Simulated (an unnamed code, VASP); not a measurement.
Si4Ru: VASP beside the unnamed code

INCAR

```
ALGO = Normal
EDIFF = 1E-7
EDIFFG = -0.04
ENCUT = 600
GGA = PE
IBRION = 2
ISIF = 3
ISMEAR = 0
LASPH = True
LCHARG = False
LREAL = False
LWAVE = False
NELM = 80
NSW = 90
PREC = Accurate
SIGMA = 0.1
```

File KPOINTS:

```
k-points
0
Gamma
  6 6 2
```

The input POSCAR:

```
Si4Ru
1.0
    2.9983616380      0.0000000000      0.0000000000
    0.0000000000      2.9983616380      0.0000000000
    0.0000000000      0.0000000000      8.2006544568
Si Ru
4 1
Direct
    0.5000000000      0.5000000000      0.8493797033
    0.5000000000      0.5000000000      0.1506202967
    0.0000000000      0.0000000000      0.3201069568
    0.0000000000      0.0000000000      0.6798930432
    0.5000000000      0.5000000000      0.5000000000
```

Input for the unnamed code:

```yaml
crystal:
  lattice:
    - [2.998361638, 0.0, 0.0]
    - [0.0, 2.998361638, 0.0]
    - [0.0, 0.0, 8.2006544568]
  atoms:
    - { symbol: Si, position: [0.5, 0.5, 0.8493797033] }
    - { symbol: Si, position: [0.5, 0.5, 0.1506202967] }
    - { symbol: Si, position: [0.0, 0.0, 0.3201069568] }
    - { symbol: Si, position: [0.0, 0.0, 0.6798930432] }
    - { symbol: Ru, position: [0.5, 0.5, 0.5] }
basis:
  ecutwfc: 420
kpoints:
  mp_grid: { grid: [6, 6, 2] }
hamiltonian:
  xc: pbe
scf:
  occupations: { method: gaussian, width: 0.1 }
  lower_state_search: "off"
output:
  forces: true
  stress: true
  eigenvalues: true
relax:
  adjacent_minimum: "off"
  f_tol: 0.04
  max_steps: 70
  cell: { stress_tol: 0.4 }
```

Alike in both runs: task relaxation of cell and atoms; functional PBE; k mesh 6 × 6 × 2; occupations gaussian, width 0.1 eV; no spin polarisation.

|  | VASP | unnamed code |
| --- | --- | --- |
| version | VASP 6.6.1 | unnamed code |
| potentials or method | VASP PAW PBE potentials, release 64 (Si, Ru_pv) | scalar-relativistic, plane waves, PAW |
| plane-wave cutoff (eV) | 600 | 420 |
| valence electrons in the cell | 30 | 32 |

```csv
,VASP,unnamed code,unnamed code less VASP
"gap on the k mesh at the Fermi level, each at its own relaxed structure (eV)",none,none,-
relaxed volume (Å³/atom),14.80,14.82,+0.019
relaxed length of the cell vector where the two differ most in proportion (Å),8.188,8.192,+0.0039
```

A gap of «none» marks a metal or a gap that the smearing closes. VASP's potentials hold 30 valence electrons a cell and the unnamed code's 32, so a difference there can come from the potentials and not from the codes.

The k mesh is coarse, so the values compare programs but aren't converged.

How long it took:

|  | VASP | unnamed code |
| --- | --- | --- |
| wall time | not given | 16 s |
| run on | 1 core | 1 thread |
| processor | AMD EPYC 9R45 (Zen 5) | Intel Xeon Platinum 8259CL (Skylake/Cascade Lake) |
| launch command | `mpirun -np 1 vasp_std > vasp.out` | `dft run input.yaml --threads 1 --pin off --max-ram 2560MiB --backend cpu --events-out ev --progress --plain --runs-dir out` |

Each run was timed once on a host shared with other jobs, which can slow it. The unnamed code's time covers its whole relaxation, of 4 steps. The unnamed code was a development build.
